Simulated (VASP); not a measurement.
# Sc6H (Cmmm) in VASP: relaxation of cell and atoms with PBE

Aim: the relaxation of cell and atoms of Sc6H with PBE.

Program: VASP 6.6.1. These are calculated values, not measurements. Logs are shortened: lines on timing, memory, paths and dates and some standing lists are left out, and cuts for length are marked.

## 1. The cell of the first run

It takes space group Cmmm (No. 65, orthorhombic). The conventional cell has a = 5.090 Å, b = 8.859 Å, c = 6.480 Å, α = 90.00°, β = 90.00°, γ = 90.00°. Sc (site symmetry m) has 1 H at 2.21 Å and 3 Sc at 2.93 to 2.97 Å within 3.0 Å. Sc (site symmetry mmm) has 2 H at 2.54 Å and 14 Sc at 3.24 to 3.37 Å within 3.4 Å. Within 4.3 Å of Sc (site symmetry mmm) lie 14 Sc at 3.24 to 3.36 Å and 4 H at 4.12 Å. Within 2.9 Å of H (site symmetry mmm) lie 6 Sc at 2.21 to 2.54 Å.

## 2. Relaxation of cell and atoms, PBE

The input, INCAR:

```
SYSTEM = Sc6H
  PREC = Accurate
  ENCUT = 500
  EDIFF = 1E-7
  ISMEAR = 0
  SIGMA = 0.1
  LREAL = .False.
  LASPH = .True.
  NELM = 120
  ALGO = Normal
  ISIF = 3
  LWAVE = .False.
  LCHARG = .False.
  GGA = PE
  IBRION = 2
  NSW = 90
  EDIFFG = -0.025
  GGA_COMPAT = .False.
  NELMIN = 4
```

The input, KPOINTS:

```
Automatic mesh
0
Gamma
  8 8 6
  0 0 0
```

The input, POSCAR:

```
Sc6H
1.0
    4.4295621369     -2.5448015544      0.0024086854
    4.4295621369      2.5448015544      0.0024086854
   -0.0035076063      0.0000000000      6.4798014879
Sc H
6 1
Direct
    0.3321770683      0.3321770683      0.5014245587
    0.3321741010      0.3321741010      0.9985742669
    0.0000000000      0.0000000000      0.2500000000
    0.0000000000      0.0000000000      0.7500000000
    0.6678229317      0.6678229317     -0.0014245587
    0.6678258990      0.6678258990      0.5014257331
    0.5000000000      0.5000000000      0.2500000000
```

Potentials or basis: VASP PAW PBE potentials, release 64 (Sc_sv, H).

Started as:

```console
> cat potpaw_PBE.64/Sc_sv/POTCAR potpaw_PBE.64/H/POTCAR > POTCAR
> mpirun -np 1 vasp_std > vasp.out
```

OUTCAR:

```text
SYSTEM = Sc6H
   PREC = Accurate
   ENCUT = 500
   EDIFF = 1E-7
   ISMEAR = 0
   LREAL = .False.
   LASPH = .True.
   NELM = 120
   ISIF = 3
   GGA = PE
   IBRION = 2
   NSW = 90
   EDIFFG = -0.025
   NELMIN = 4

 ion  position               nearest neighbor table
   1  0.332  0.332  0.501-   6 2.93   6 2.93   6 2.97   2 3.22   2 3.26   4 3.35   4 3.36   4 3.36
                             3 3.36   3 3.37   3 3.37
   2  0.332  0.332  0.999-   5 2.93   5 2.93   5 2.97   1 3.22   1 3.26   4 3.35   4 3.36   4 3.36
                             3 3.36   3 3.37   3 3.37
   3  0.000  0.000  0.250-   4 3.24   4 3.24   6 3.36   2 3.36   1 3.36   5 3.36   5 3.37   5 3.37
                             1 3.37   1 3.37   6 3.37   2 3.37   6 3.37   2 3.37
   4  0.000  0.000  0.750-   3 3.24   3 3.24   6 3.35   2 3.35   1 3.35   5 3.35   5 3.36   5 3.36
                             1 3.36   1 3.36   6 3.36   2 3.36   6 3.36   2 3.36
   5  0.668  0.668  0.999-   2 2.93   2 2.93   2 2.97   6 3.22   6 3.26   4 3.35   4 3.36   4 3.36
                             3 3.36   3 3.37   3 3.37
   6  0.668  0.668  0.501-   1 2.93   1 2.93   1 2.97   5 3.22   5 3.26   4 3.35   4 3.36   4 3.36
                             3 3.36   3 3.37   3 3.37
   7  0.500  0.500  0.250-

  LATTYP: Found a base centered orthorhombic cell.
 ALAT       =     5.0896031088
 B/A-ratio  =     1.7406319106
 C/A-ratio  =     1.2731449386

  Lattice vectors:

 A1 = (  -4.4295621369,  -2.5448015544,  -0.0024086854)
 A2 = (   4.4295621369,  -2.5448015544,   0.0024086854)
 A3 = (  -0.0035076063,   0.0000000000,   6.4798014879)

Analysis of symmetry for initial positions (statically):
=====================================================================
 Subroutine PRICEL returns:
 Original cell was already a primitive cell.

 Routine SETGRP: Setting up the symmetry group for a
 base centered orthorhombic supercell.

 Subroutine GETGRP returns: Found  8 space group operations
 (whereof  4 operations were pure point group operations)
 out of a pool of  8 trial point group operations.

The static configuration has the point symmetry C_2v.
 The point group associated with its full space group is D_2h.

Analysis of symmetry for dynamics (positions and initial velocities):
=====================================================================
 Subroutine PRICEL returns:
 Original cell was already a primitive cell.

 Routine SETGRP: Setting up the symmetry group for a
 base centered orthorhombic supercell.

 Subroutine GETGRP returns: Found  8 space group operations
 (whereof  4 operations were pure point group operations)
 out of a pool of  8 trial point group operations.

The dynamic configuration has the point symmetry C_2v.
 The point group associated with its full space group is D_2h.

 Subroutine INISYM returns: Found  8 space group operations
 (whereof  4 operations are pure point group operations),
 and found     1 'primitive' translations

----------------------------------------------------------------------------------------

                                     Primitive cell

  volume of cell :     146.0853

  direct lattice vectors                    reciprocal lattice vectors
     4.429562137 -2.544801554  0.002408685     0.112877941 -0.196478975  0.000061102
     4.429562137  2.544801554  0.002408685     0.112877941  0.196478975  0.000061102
    -0.003507606  0.000000000  6.479801488    -0.000083918  0.000000000  0.154325670

  length of vectors
     5.108526351  5.108526351  6.479802437     0.226595280  0.226595280  0.154325693

  position of ions in fractional coordinates (direct lattice)
     0.332177068  0.332177068  0.501424559
     0.332174101  0.332174101  0.998574267
     0.000000000  0.000000000  0.250000000
     0.000000000  0.000000000  0.750000000
     0.667822932  0.667822932  0.998575441
     0.667825899  0.667825899  0.501425733
     0.500000000  0.500000000  0.250000000
[... 101 lines left out ...]
     AMIX     =   0.40;   BMIX     =  1.00
     AMIX_MAG =   1.60;   BMIX_MAG =  1.00
  volume/ion in A,a.u.               =      20.87       140.83
  Fermi-wavevector in a.u.,A,eV,Ry     =   1.262499  2.385776 21.686364  1.593903
  Thomas-Fermi vector in A             =   2.395904
   LORBIT       =      0    0 simple, 1 ext, 2 COOP (PROOUT), +10 PAW based schemes
   GGA     = PE    functional components
   LHFCALC =     F    Hartree Fock is set to
   AEXX    =    0.0000 exact exchange contribution
   IVDW    =     0    specifies the selected vdW correction
   LEPSILON=     F    determine dielectric tensor
   LRPA    =     F    only Hartree local field effects (RPA)
 conjugate gradient relaxation of ions
 non-spin polarized calculation
 Gauss-broadening in eV      SIGMA  =   0.10
  energy-cutoff  :      500.00
  volume of cell :      146.09
 maximum number of plane-waves:      3748
 NGX is ok and might be reduce to    40

--------------------------------------- Ionic step        1  -------------------------------------------

 number of electron      67.0000008 magnetization

 Free energy of the ion-electron system (eV)
  ---------------------------------------------------
  ext. energy  EPLUGINS =         0.00000000
  ---------------------------------------------------
  free energy    TOTEN  =       -41.39046731 eV

  energy without entropy =      -41.33645671  energy(sigma->0) =      -41.36346201

------------------------ aborting loop because EDIFF is reached ----------------------------------------

  FORCE on cell =-STRESS in cart. coord.  units (eV):
  Direction    XX          YY          ZZ          XY          YZ          ZX
  --------------------------------------------------------------------------------------
  -------------------------------------------------------------------------------------
  Total        0.2936418      0.2558019     -0.0707187     -0.0000000      0.0000000      0.0001980
  in kB        3.2204900      2.8054838     -0.7756010     -0.0000000      0.0000000      0.0021711
  external PRESSURE =       1.7501243 kB  Pullay stress =       0.0000000 kB

 VOLUME and BASIS-vectors are now :
 -----------------------------------------------------------------------------
  energy-cutoff  :      500.00
  volume of cell :      146.09
      direct lattice vectors                 reciprocal lattice vectors
     4.429562137 -2.544801554  0.002408685     0.112877941 -0.196478975  0.000061102
     4.429562137  2.544801554  0.002408685     0.112877941  0.196478975  0.000061102
    -0.003507606  0.000000000  6.479801488    -0.000083918  0.000000000  0.154325670

 POSITION                                       TOTAL-FORCE (eV/Angst)
 -----------------------------------------------------------------------------------
      2.94104      0.00000      3.25073         0.003839     -0.000000      0.026727
      2.93927      0.00000      6.47216         0.003868      0.000000     -0.026723
     -0.00088      0.00000      1.61995         0.000000      0.000000      0.000000
     -0.00263      0.00000      4.85985         0.000000      0.000000      0.000000
      5.91282      0.00000      6.47379        -0.003839      0.000000     -0.026727
      5.91459      0.00000      3.25236        -0.003868      0.000000      0.026723
      4.42869      0.00000      1.62236         0.000000      0.000000      0.000000
 -----------------------------------------------------------------------------------
    total drift:                                0.000000      0.000000      0.000000

  FREE ENERGIE OF THE ION-ELECTRON SYSTEM (eV)
  ---------------------------------------------------
  free  energy   TOTEN  =       -41.3904673126 eV

  energy  without entropy=      -41.3364567116  energy(sigma->0) =      -41.36346201

--------------------------------------- Ionic step        2  -------------------------------------------

 number of electron      67.0000008 magnetization

 Free energy of the ion-electron system (eV)
  ---------------------------------------------------
  ext. energy  EPLUGINS =         0.00000000
  ---------------------------------------------------
  free energy    TOTEN  =       -41.39124379 eV

  energy without entropy =      -41.33689900  energy(sigma->0) =      -41.36407140

 E-fermi :   3.8140     XC(G=0): -10.0022

 val. band max:        3.8129414215   @ k =   0.5000   0.1250   0.1667
 cond. band min:       3.8195029021   @ k =  -0.1250   0.1250   0.3333
 fundamental gap:      0.0065614805
 Fermi energy:         3.8139754045

 k-point     1 :       0.0000    0.0000    0.0000
  band No.  band energies     occupation
      1     -45.6586      2.00000
      2     -45.5721      2.00000
      3     -45.5513      2.00000
      4     -45.4764      2.00000
      5     -45.4577      2.00000
      6     -45.4554      2.00000
[... 1021 lines left out ...]
     39       5.2028      0.00000
     40       5.2527      0.00000

 [... further k-points ...]

------------------------ aborting loop because EDIFF is reached ----------------------------------------

  FORCE on cell =-STRESS in cart. coord.  units (eV):
  Direction    XX          YY          ZZ          XY          YZ          ZX
  --------------------------------------------------------------------------------------
  -------------------------------------------------------------------------------------
  Total        0.0459282      0.0320584     -0.1004707      0.0000000      0.0000000      0.0000794
  in kB        0.5020559      0.3504407     -1.0982782      0.0000000      0.0000000      0.0008675
  external PRESSURE =      -0.0819272 kB  Pullay stress =       0.0000000 kB

 VOLUME and BASIS-vectors are now :
 -----------------------------------------------------------------------------
  energy-cutoff  :      500.00
  volume of cell :      146.57
      direct lattice vectors                 reciprocal lattice vectors
     4.438526347 -2.549287880  0.002413555     0.112649968 -0.196133204  0.000060978
     4.438526347  2.549287880  0.002413555     0.112649968  0.196133204  0.000060978
    -0.003505864  0.000000000  6.476643359    -0.000083959  0.000000000  0.154400922

 POSITION                                       TOTAL-FORCE (eV/Angst)
 -----------------------------------------------------------------------------------
      2.94718      0.00000      3.25044         0.005340      0.000000      0.016508
      2.94541      0.00000      6.46772         0.005358     -0.000000     -0.016502
     -0.00088      0.00000      1.61916         0.000000     -0.000000      0.000000
     -0.00263      0.00000      4.85748         0.000000     -0.000000      0.000000
      5.92461      0.00000      6.46935        -0.005340      0.000000     -0.016508
      5.92638      0.00000      3.25207        -0.005358     -0.000000      0.016502
      4.43765      0.00000      1.62157        -0.000000     -0.000000      0.000000
 -----------------------------------------------------------------------------------
    total drift:                                0.000000      0.000000      0.000000

  FREE ENERGIE OF THE ION-ELECTRON SYSTEM (eV)
  ---------------------------------------------------
  free  energy   TOTEN  =       -41.3912437941 eV

  energy  without entropy=      -41.3368990034  energy(sigma->0) =      -41.36407140

 reached required accuracy - stopping structural energy minimisation
```

Wall time 23 min (1 thread of Oxide Virtual Turin-like, shared host); peak memory 0.46 GiB.

What came out:

```
Free energy                           : -41.3912 eV
Relaxed volume                        : 20.94 Å³/atom
Relaxed cell                          : a = 5.119 Å, b = 5.119 Å, c = 6.477 Å, α = 90.00°, β = 90.00°, γ = 59.74°
Space group after relaxing (to 0.1 Å) : Cmmm (No. 65)
Energy gained by relaxing             : 0.1 meV/atom
Ionic steps                           : 2
Pressure after relaxing               : 0.0 GPa
Largest force after relaxing          : 0.017 eV/Å
Band gap on the k mesh                : zero (an odd number of electrons rules out a gap without spin polarisation)
```

Forces on the atoms (eV/Å):
```
Sc   0.005  0.000  0.017
Sc   0.005  0.000 -0.017
Sc   0.000  0.000  0.000
Sc   0.000  0.000  0.000
Sc  -0.005  0.000 -0.017
Sc  -0.005  0.000  0.017
H    0.000  0.000  0.000
```

Stress tensor (GPa, compression positive):
```
 0.05  0.00  0.00
 0.00  0.04  0.00
 0.00  0.00 -0.11
```

Step by step:
```tsv
step	energy change (eV)	largest force (eV/Å)	pressure (GPa)	volume (Å³)
1	0.0000	0.0270	0.18	146.09
2	-0.0008	0.0174	-0.01	146.57
```

Final structure:
```
Sc H
1.0
     4.43853   -2.54929    0.00241
     4.43853    2.54929    0.00241
    -0.00351    0.00000    6.47664
Sc H
6 1
Cartesian
  2.9472 0.0000 3.2504
  2.9454 0.0000 6.4677
  -0.0009 0.0000 1.6192
  -0.0026 0.0000 4.8575
  5.9246 0.0000 6.4694
  5.9264 0.0000 3.2521
  4.4376 0.0000 1.6216
```
